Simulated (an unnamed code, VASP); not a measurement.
# ZnSe in VASP and in the unnamed code

```
Zn Se
1.0
     4.02737    0.00000    0.00000
     0.00000    4.02737    0.00000
     0.00000    0.00000   30.00000
Zn Se
2 2
Direct
  0.00000 0.00000 0.50000
  0.50000 0.50000 0.50000
  0.00000 0.50000 0.55044
  0.50000 0.00000 0.44956
```

Alike in both runs: task single point; functional r2SCAN; k mesh 8 × 8 × 1; no spin polarisation.

|  | VASP | unnamed code |
| --- | --- | --- |
| version | VASP 6.6.1 | unnamed code |
| potentials or method | VASP PAW PBE potentials, release 64 (Zn, Se) | scalar-relativistic, plane waves, PAW |
| plane-wave cutoff (eV) | 440 | 500 |
| occupations | tetrahedron | tetrahedron-uncorrected |
| valence electrons in the cell | 36 | 56 |

|  | VASP | unnamed code | unnamed code less VASP |
| --- | --- | --- | --- |
| gap on the k mesh at the Fermi level (eV) | 2.81 | 2.82 | +0.008 |
| rms of the force components (eV/Å) | 0.103 | 0.116 | +0.0128 |

VASP's potentials were made for PBE, not for r2SCAN. Atom by atom the forces differ by 0.013 eV/Å (rms over components). VASP's potentials hold 36 valence electrons a cell and the unnamed code's 56, so a difference there can come from the potentials and not from the codes. The unnamed code's warnings: band table not solved further.

Time and hardware:

|  | VASP | unnamed code |
| --- | --- | --- |
| wall time | not given | 18 s |
| run on | 1 core | 2 threads |
| processor | Intel Xeon 8259CL | Arm Neoverse V2 |
| launch command | `mpirun -np 1 vasp_std > vasp.out` | `dft run input.yaml --threads 2 --pin off --max-ram 5120MiB --backend cpu --events-out ev --progress --plain --runs-dir out` |

Each time is that of a single run on a host shared with other jobs, which can slow it. A run may also have computed things that aren't shown. The unnamed code was a development build.
